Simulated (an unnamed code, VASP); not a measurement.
# One calculation of FeCo, two programs

Contents of INCAR:

```
SYSTEM = FeCo
PREC = Accurate
ENCUT = 600
EDIFF = 1E-6
ISMEAR = 0
SIGMA = 0.1
LREAL = .False.
LASPH = .True.
NELM = 200
ALGO = Normal
ISIF = 2
LWAVE = .False.
LCHARG = .True.
ISPIN = 2
MAGMOM = 3.09 2.02
LORBIT = 11
LMAXMIX = 4
GGA = PE
LELF = .True.
LVHAR = .True.
NBANDS = 20
GGA_COMPAT = .False.
```

The input KPOINTS:

```
regular mesh
0
Gamma
  14 14 14
  0 0 0
```

POSCAR

```
FeCo
1.0
    2.8449098726      0.0000000000      0.0000000000
    0.0000000000      2.8449098726      0.0000000000
    0.0000000000      0.0000000000      2.9302571688
Fe Co
1 1
Direct
    0.0000000000      0.0000000000      0.0000000000
    0.5000000000      0.5000000000      0.5000000000
```

Input for the unnamed code:

```yaml
crystal:
  lattice:
    - [2.8449098726, 0.0, 0.0]
    - [0.0, 2.8449098726, 0.0]
    - [0.0, 0.0, 2.9302571688]
  atoms:
    - { symbol: Fe, position: [0.0, 0.0, 0.0], spin: 3.09 }
    - { symbol: Co, position: [0.5, 0.5, 0.5], spin: 2.02 }
basis:
  ecutwfc: 420
kpoints:
  mp_grid: { grid: [14, 14, 14] }
hamiltonian:
  xc: pbe
scf:
  occupations: { method: gaussian, width: 0.1 }
output:
  forces: true
  stress: true
  eigenvalues: true
  populations: true
magnetization:
  spin_polarized: true
```

Change from the starting cell: strain along c alone, the other axes held, atoms relaxed: +3.0 %.

Alike in both runs: task single point; functional PBE; k mesh 14 × 14 × 14; occupations gaussian, width 0.1 eV; collinear spin.

|  | VASP | unnamed code |
| --- | --- | --- |
| version | VASP 6.6.1 | unnamed code |
| potentials or method | VASP PAW PBE potentials, release 64 (Fe, Co) | scalar-relativistic, plane waves, PAW |
| plane-wave cutoff (eV) | 600 | 420 |
| valence electrons in the cell | 17 | 33 |

```csv
,VASP,unnamed code,unnamed code less VASP
gap on the k mesh at the Fermi level (eV),none,none,-
pressure (GPa),-5.6,-5.3,+0.30
"traceless stress, the component that is largest in VASP (GPa)",-1.85,-1.90,-0.052
net moment per atom (μB),2.28,2.28,+0.008
size of the moment on the site where the two differ most (μB),1.77,1.84,+0.068
```

Site moments also hang on the region over which each program counts them. A gap of «none» marks a metal or a gap that the smearing closes. VASP's potentials hold 17 valence electrons a cell and the unnamed code's 33, so a difference there can come from the potentials and not from the codes.

How long it took:

|  | unnamed code | VASP |
| --- | --- | --- |
| wall time | 51 s | not given |
| run on | 1 thread | 1 core |
| processor | not recorded | virtual AMD Turin |
| launch command | `dft run input.yaml --threads 1 --pin off --max-ram 1331MiB --backend cpu --events-out ev --progress --plain --runs-dir out` | `mpirun -np 1 vasp_std > vasp.out` |

Each run was timed once on a shared host, so it is rough. A time includes anything else that the run computed. The unnamed code was a development build. These times show the scale of the cost.
